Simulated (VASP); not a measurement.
# SnTe (zincblende type) (F-43m) in VASP: relaxation of cell and atoms with PBE

Aim: the relaxation of cell and atoms of SnTe (zincblende type) with PBE.

All numbers are computed with VASP 6.6.1; they aren't measurements. Logs are shortened: lines on timing, memory, paths and dates and some standing lists are left out, and cuts for length are marked.

## Step 1: The cell of the first run

The structure is cubic, space group F-43m (No. 216). Conventional cell: a = 6.214 Å, b = 6.214 Å, c = 6.214 Å, α = 90.00°, β = 90.00°, γ = 90.00°. Within 3.5 Å of Sn (site symmetry -43m) lie 4 Te at 2.69 Å. Te (site symmetry -43m) has 4 Sn at 2.69 Å within 3.5 Å.

## Step 2: Relaxation of cell and atoms, PBE

INCAR reads:

```
SYSTEM = SnTe
PREC = Accurate
ENCUT = 600
EDIFF = 1E-7
ISMEAR = -1
SIGMA = 0.08
LREAL = .False.
LASPH = .True.
NELM = 80
ALGO = Normal
ISIF = 3
LWAVE = .False.
LCHARG = .False.
GGA = PE
IBRION = 2
NSW = 60
EDIFFG = -0.005
```

KPOINTS reads:

```
Automatic mesh
0
Gamma
  12 12 12
  0 0 0
```

POSCAR reads:

```
SnTe
1.0
    0.0000000000      3.1072325060      3.1072325060
    3.1072325060      0.0000000000      3.1072325060
    3.1072325060      3.1072325060      0.0000000000
Sn Te
1 1
Direct
    0.0000000000      0.0000000000      0.0000000000
    0.2500000000      0.2500000000      0.2500000000
```

Potentials or basis: VASP PAW PBE potentials, release 64 (Sn_d, Te).

Started as:

```
cat potpaw_PBE.64/Sn_d/POTCAR potpaw_PBE.64/Te/POTCAR > POTCAR
mpirun -np 1 vasp_std > vasp.out
```

OUTCAR:

```text
SYSTEM = SnTe
   PREC = Accurate
   ENCUT = 600
   EDIFF = 1E-7
   ISMEAR = -1
   LREAL = .False.
   LASPH = .True.
   NELM = 80
   ISIF = 3
   GGA = PE
   IBRION = 2
   NSW = 60
   EDIFFG = -0.005

 ion  position               nearest neighbor table
   1  0.000  0.000  0.000-   2 2.69   2 2.69   2 2.69   2 2.69
   2  0.250  0.250  0.250-   1 2.69   1 2.69   1 2.69   1 2.69

  LATTYP: Found a face centered cubic cell.
 ALAT       =     6.2144650120

  Lattice vectors:

 A1 = (   0.0000000000,   3.1072325060,   3.1072325060)
 A2 = (   3.1072325060,   0.0000000000,   3.1072325060)
 A3 = (   3.1072325060,   3.1072325060,   0.0000000000)

Analysis of symmetry for initial positions (statically):
=====================================================================
 Subroutine PRICEL returns:
 Original cell was already a primitive cell.

 Routine SETGRP: Setting up the symmetry group for a
 face centered cubic supercell.

 Subroutine GETGRP returns: Found 24 space group operations
 (whereof 24 operations were pure point group operations)
 out of a pool of 48 trial point group operations.

The static configuration has the point symmetry T_d .

Analysis of symmetry for dynamics (positions and initial velocities):
=====================================================================
 Subroutine PRICEL returns:
 Original cell was already a primitive cell.

 Routine SETGRP: Setting up the symmetry group for a
 face centered cubic supercell.

 Subroutine GETGRP returns: Found 24 space group operations
 (whereof 24 operations were pure point group operations)
 out of a pool of 48 trial point group operations.

The dynamic configuration has the point symmetry T_d .

 Subroutine INISYM returns: Found 24 space group operations
 (whereof 24 operations are pure point group operations),
 and found     1 'primitive' translations

----------------------------------------------------------------------------------------

                                     Primitive cell

  volume of cell :      60.0000

  direct lattice vectors                    reciprocal lattice vectors
     0.000000000  3.107232506  3.107232506    -0.160914897  0.160914897  0.160914897
     3.107232506  0.000000000  3.107232506     0.160914897 -0.160914897  0.160914897
     3.107232506  3.107232506  0.000000000     0.160914897  0.160914897 -0.160914897

  length of vectors
     4.394290351  4.394290351  4.394290351     0.278712778  0.278712778  0.278712778

  position of ions in fractional coordinates (direct lattice)
     0.000000000  0.000000000  0.000000000
     0.250000000  0.250000000  0.250000000

  ion indices of the primitive-cell ions
   primitive index   ion index
                 1           1
                 2           2

----------------------------------------------------------------------------------------

 KPOINTS: Automatic mesh

Automatic generation of k-mesh.
 Grid dimensions read from file:
 generate k-points for:   12   12   12

 Generating k-lattice:

  Cartesian coordinates                     Fractional coordinates (reciprocal lattice)
    -0.013409575  0.013409575  0.013409575     0.083333333  0.000000000  0.000000000
     0.013409575 -0.013409575  0.013409575     0.000000000  0.083333333  0.000000000
     0.013409575  0.013409575 -0.013409575     0.000000000  0.000000000  0.083333333

  Length of vectors
     0.023226065  0.023226065  0.023226065

  Shift w.r.t. Gamma in fractional coordinates (k-lattice)
     0.000000000  0.000000000  0.000000000

 Subroutine IBZKPT returns following result:
 ===========================================

 Found     72 irreducible k-points:

 Following reciprocal coordinates:
            Coordinates               Weight
  0.000000  0.000000  0.000000      1.000000
  0.083333  0.000000  0.000000      8.000000
  0.166667  0.000000  0.000000      8.000000
  0.250000  0.000000  0.000000      8.000000
  0.333333  0.000000  0.000000      8.000000
  0.416667  0.000000  0.000000      8.000000
[... 16 lines left out ...]
  0.500000  0.166667  0.000000     24.000000
 -0.416667  0.166667  0.000000     24.000000
 [... further k-points ...]
   k-points           NKPTS =     72   k-points in BZ     NKDIM =     72   number of bands    NBANDS=     14
   number of dos      NEDOS =    301   number of ions     NIONS =      2
   total plane-waves  NPLWV =  46656
   dimension x,y,z NGX =    36 NGY =   36 NGZ =   36
   dimension x,y,z NGXF=    72 NGYF=   72 NGZF=   72
   ions per type =               1   1
   NGX,Y,Z   is equivalent  to a cutoff of  13.62, 13.62, 13.62 a.u.
   NGXF,Y,Z  is equivalent  to a cutoff of  27.24, 27.24, 27.24 a.u.
 SYSTEM =  SnTe
   PREC   = accura    normal or accurate (medium, high low for compatibility)
   ISTART =      0    job   : 0-new  1-cont  2-samecut
   ICHARG =      2    charge: 1-file 2-atom 10-const
   ISPIN  =      1    spin polarized calculation?
   LNONCOLLINEAR =      F non collinear calculations
   LSORBIT =      F    spin-orbit coupling
   LASPH  =      T    aspherical Exc in radial PAW
   ENCUT  =  600.0 eV  44.10 Ry    6.64 a.u.   8.78  8.78  8.78*2*pi/ulx,y,z
   NELM   =     80;   NELMIN=  2; NELMDL= -5     # of ELM steps
   EDIFF  = 0.1E-06   stopping-criterion for ELM
   LREAL  =      F    real-space projection
   EDIFFG = -.5E-02   stopping-criterion for IOM
   NSW    =     60    number of steps for IOM
   IBRION =      2    ionic relax: 0-MD 1-quasi-New 2-CG
   NFREE  =      1    steps in history (QN), initial steepest desc. (CG)
   ISIF   =      3    stress and relaxation
   ISYM   =      2    0-nonsym 1-usesym 2-fastsym
   POTIM  = 0.5000    time-step for ionic-motion
   TEBEG  =    0.0;   TEEND  =   0.0 temperature during run
   PSTRESS=    0.0 pullay stress
   NELECT =      20.0000    total number of electrons
   NUPDOWN=      -1.0000    fix difference up-down
   EMIN   =  10.00;   EMAX   =-10.00  energy-range for DOS
   EFERMI =   0.00;   METHOD = LEGACY
   ISMEAR =    -1;   SIGMA  =   0.08  broadening in eV -4-tet -1-fermi 0-gaus
   EFERMI_NEDOS =   21; number of points for ismear=-14 and -15
   IALGO  =     38    algorithm
   IMIX   =      4    mixing-type and parameters
     AMIX     =   0.40;   BMIX     =  1.00
     AMIX_MAG =   1.60;   BMIX_MAG =  1.00
  volume/ion in A,a.u.               =      30.00       202.45
  Fermi-wavevector in a.u.,A,eV,Ry     =   1.135101  2.145029 17.530477  1.288454
  Thomas-Fermi vector in A             =   2.271805
   LORBIT       =      0    0 simple, 1 ext, 2 COOP (PROOUT), +10 PAW based schemes
   GGA     = PE    functional components
   LHFCALC =     F    Hartree Fock is set to
   AEXX    =    0.0000 exact exchange contribution
   IVDW    =     0    specifies the selected vdW correction
   LEPSILON=     F    determine dielectric tensor
   LRPA    =     F    only Hartree local field effects (RPA)
 conjugate gradient relaxation of ions
 non-spin polarized calculation
  energy-cutoff  :      600.00
  volume of cell :       60.00
 maximum number of plane-waves:      2044
   NGX = 17   NGY = 17   NGZ = 17

--------------------------------------- Ionic step        1  -------------------------------------------

 number of electron      19.9999998 magnetization

 Free energy of the ion-electron system (eV)
  ---------------------------------------------------
  ext. energy  EPLUGINS =         0.00000000
  ---------------------------------------------------
  free energy    TOTEN  =        -5.26386804 eV

  energy without entropy =       -5.24570180  energy(sigma->0) =       -5.25478492

 E-fermi :   7.9504     XC(G=0):  -9.4804

 val. band max:        7.9226890465   @ k =   0.5000   0.3333   0.1667
 cond. band min:       7.9777460164   @ k =   0.3333   0.2500   0.0833
 fundamental gap:      0.0550569699
 Fermi energy:         7.9503775208

 k-point     1 :       0.0000    0.0000    0.0000
  band No.  band energies     occupation
      1     -14.3853      2.00000
      2     -14.3853      2.00000
      3     -14.3853      2.00000
      4     -14.3151      2.00000
      5     -14.3151      2.00000
      6      -6.6820      2.00000
      7       4.4665      2.00000
      8       4.8918      2.00000
      9       4.8918      2.00000
     10       4.8918      2.00000
     11       8.4427      0.00424
     12       8.4427      0.00424
     13       8.4427      0.00424
     14      11.8732      0.00000
[... 375 lines left out ...]
 k-point    24 :      -0.4167    0.1667    0.0000
  band No.  band energies     occupation
      1     -14.4060      2.00000
      2     -14.3716      2.00000
      3     -14.3709      2.00000
      4     -14.3161      2.00000
      5     -14.3146      2.00000
      6      -5.2038      2.00000
      7      -1.0018      2.00000
      8       2.6018      2.00000
      9       3.6589      2.00000
     10       6.9564      1.99999
     11       9.3711      0.00000
     12      10.1561      0.00000
     13      12.1125      0.00000
     14      13.6095      0.00000

 [... further k-points ...]

------------------------ aborting loop because EDIFF is reached ----------------------------------------

  FORCE on cell =-STRESS in cart. coord.  units (eV):
  Direction    XX          YY          ZZ          XY          YZ          ZX
  --------------------------------------------------------------------------------------
  -------------------------------------------------------------------------------------
  Total        9.2242741      9.2242741      9.2242741      0.0000000     -0.0000000      0.0000000
  in kB      246.3153805    246.3153805    246.3153805      0.0000000     -0.0000000      0.0000000
  external PRESSURE =     246.3153805 kB  Pullay stress =       0.0000000 kB
[... 89 lines left out ...]
  FREE ENERGIE OF THE ION-ELECTRON SYSTEM (eV)
  ---------------------------------------------------
  free  energy   TOTEN  =        -7.0607636387 eV

  energy  without entropy=       -7.0538630439  energy(sigma->0) =       -7.05731334

[... ionic steps 4 to 18 ...]

--------------------------------------- Ionic step       19  -------------------------------------------

 number of electron      19.9999989 magnetization

------------------------ aborting loop because EDIFF is reached ----------------------------------------

  FORCE on cell =-STRESS in cart. coord.  units (eV):
  Direction    XX          YY          ZZ          XY          YZ          ZX
  --------------------------------------------------------------------------------------
  -------------------------------------------------------------------------------------
  Total        0.0257317      0.0257317      0.0257317     -0.0000000      0.0000000      0.0000000
  in kB        0.4399812      0.4399812      0.4399812     -0.0000000      0.0000000      0.0000000
  external PRESSURE =       0.4399812 kB  Pullay stress =       0.0000000 kB
[... 57 lines left out ...]
  energy  without entropy=       -7.0573043108  energy(sigma->0) =       -7.06025120

--------------------------------------- Ionic step       21  -------------------------------------------

 number of electron      19.9999988 magnetization

 Free energy of the ion-electron system (eV)
  ---------------------------------------------------
  ext. energy  EPLUGINS =         0.00000000
  ---------------------------------------------------
  free energy    TOTEN  =        -7.06321357 eV

  energy without entropy =       -7.05725258  energy(sigma->0) =       -7.06023307

 E-fermi :   3.2726     XC(G=0):  -7.4604

 val. band max:        3.2394103924   @ k =  -0.2500   0.5000   0.2500
 cond. band min:       3.3210982458   @ k =   0.5000   0.5000   0.0000
 fundamental gap:      0.0816878534
 Fermi energy:         3.2725688666

 k-point     1 :       0.0000    0.0000    0.0000
  band No.  band energies     occupation
      1     -18.6001      2.00000
      2     -18.6001      2.00000
      3     -18.6001      2.00000
      4     -18.5913      2.00000
      5     -18.5913      2.00000
      6      -8.3405      2.00000
      7      -1.9686      2.00000
      8       1.2633      2.00000
      9       1.2633      2.00000
     10       1.2633      2.00000
     11       4.2124      0.00002
     12       4.2124      0.00002
     13       4.2124      0.00002
     14       7.3296      0.00000
[... 375 lines left out ...]
 k-point    24 :      -0.4167    0.1667    0.0000
  band No.  band energies     occupation
      1     -18.6016      2.00000
      2     -18.5985      2.00000
      3     -18.5984      2.00000
      4     -18.5912      2.00000
      5     -18.5910      2.00000
      6      -7.7361      2.00000
      7      -3.8841      2.00000
      8      -0.0323      2.00000
      9       0.5989      2.00000
     10       2.1144      2.00000
     11       4.9141      0.00000
     12       5.3820      0.00000
     13       6.2284      0.00000
     14       8.6532      0.00000

 [... further k-points ...]

------------------------ aborting loop because EDIFF is reached ----------------------------------------

  FORCE on cell =-STRESS in cart. coord.  units (eV):
  Direction    XX          YY          ZZ          XY          YZ          ZX
  --------------------------------------------------------------------------------------
  -------------------------------------------------------------------------------------
  Total       -0.0005346     -0.0005346     -0.0005346      0.0000000      0.0000000     -0.0000000
  in kB       -0.0091243     -0.0091243     -0.0091243      0.0000000      0.0000000     -0.0000000
  external PRESSURE =      -0.0091243 kB  Pullay stress =       0.0000000 kB
[... 17 lines left out ...]
  FREE ENERGIE OF THE ION-ELECTRON SYSTEM (eV)
  ---------------------------------------------------
  free  energy   TOTEN  =        -7.0632135665 eV

  energy  without entropy=       -7.0572525769  energy(sigma->0) =       -7.06023307

 reached required accuracy - stopping structural energy minimisation
```

Wall time 9.2 min (1 thread of Intel Xeon Platinum 8259CL at 2.50GHz (Skylake/Cascade Lake), shared host); peak memory 0.27 GiB.

Results:

```yaml
Free_energy: -7.0632 eV
Relaxed_volume: 46.93 Å³/atom
Relaxed_cell: a = 5.101 Å, b = 5.101 Å, c = 5.101 Å, α = 60.00°, β = 60.00°, γ = 60.00°
Space_group_after_relaxing_to_0.1_Å: F-43m (No. 216)
Energy_gained_by_relaxing: 899.7 meV/atom
Ionic_steps: 21
Pressure_after_relaxing: 0.0 GPa
Band_gap_on_the_k_mesh: 0.08 eV (least direct gap 0.79 eV)
```

Step by step:
```
step  energy change (eV)  largest force (eV/Å)  pressure (GPa)  volume (Å³)
   1              0.0000                0.0000           24.63        60.00
   2             -1.6434                0.0000           -2.80       109.62
   3             -1.7969                0.0000            0.46        92.14
   4             -1.7993                0.0000           -0.08        94.17
   5             -1.7992                0.0000            0.13        93.38
   6             -1.7992                0.0000            0.12        93.39
   7             -1.7992                0.0000            0.12        93.40
   8             -1.7992                0.0000            0.12        93.40
   9             -1.7992                0.0000            0.12        93.40
  10             -1.7992                0.0000            0.12        93.40
  11             -1.7992                0.0000            0.12        93.40
  12             -1.7992                0.0000            0.12        93.40
  13             -1.7992                0.0000            0.13        93.40
  14             -1.7992                0.0000            0.12        93.41
  15             -1.7992                0.0000            0.12        93.42
  16             -1.7992                0.0000            0.11        93.44
  17             -1.7992                0.0000            0.10        93.48
  18             -1.7993                0.0000            0.08        93.55
  19             -1.7993                0.0000            0.04        93.70
  20             -1.7993                0.0000           -0.03        94.00
  21             -1.7993                0.0000            0.00        93.87
```

Final structure:
```
CELL_PARAMETERS angstrom
0.00000 3.60716 3.60716
3.60716 0.00000 3.60716
3.60716 3.60716 0.00000
ATOMIC_POSITIONS crystal
Sn 0.00000 0.00000 0.00000
Te 0.25000 0.25000 0.25000
```

Caveat: the volume moved by over 15 % at a fixed basis, so the end points are rough; semilocal functionals underestimate gaps, and a narrow one can read as zero; spin-orbit coupling is left out, which moves the levels of the heavy elements.
